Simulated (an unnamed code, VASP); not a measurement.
# CsP4: VASP beside the unnamed code

```
Cs P
1.0
     5.49411    0.00000    0.00000
     0.00000    5.49411    0.00000
     0.00000    0.00000    7.76984
Cs P
1 4
Direct
  0.00000 0.00000 0.00000
  0.50000 0.00000 0.25000
  0.00000 0.50000 0.75000
  0.50000 0.00000 0.75000
  0.00000 0.50000 0.25000
```

Change from the starting cell: ordered vacancies on the cation sites of fluorite (P4/mmm, No. 123).

Alike in both runs: task relaxation of cell and atoms; functional PBE; k mesh 4 × 4 × 2; occupations gaussian, width 0.1 eV; no spin polarisation.

|  | VASP | unnamed code |
| --- | --- | --- |
| version | VASP 6.6.1 | unnamed code |
| potentials or method | VASP PAW PBE potentials, release 64 (Cs_sv, P), cutoff 600 eV | scalar-relativistic, plane waves, PAW |
| valence electrons in the cell | 29 | 29 |

The unnamed code gave:

```
gap on the k mesh at the Fermi level, each at its own relaxed structure (eV) : none
relaxed volume (Å³/atom)                                                     : 22.73
relaxed cell length with the largest relative difference (Å)                 : 7.967
```

Q: Estimate VASP's values.

A: gap on the k mesh at the Fermi level, each at its own relaxed structure (eV): none; relaxed volume (Å³/atom): 22.75; relaxed cell length with the largest relative difference (Å): 7.974.

A gap of «none» marks a metal or a gap that the smearing closes.

The k mesh is coarse, so the values compare programs but aren't converged. Spin-orbit coupling is off throughout. Noted on VASP's run: the volume moved by over 15 %.

How long it took:

- unnamed code: 64 s of wall time on 1 thread of an Arm Neoverse V1, started by `dft run input.yaml --threads 1 --pin off --max-ram 2048MiB --backend cpu --events-out ev --progress --plain --runs-dir out`.

Each time is that of a single run on a host shared with other jobs, which can slow it. The unnamed code's time covers its whole relaxation, of 15 steps. The unnamed code was a development build.
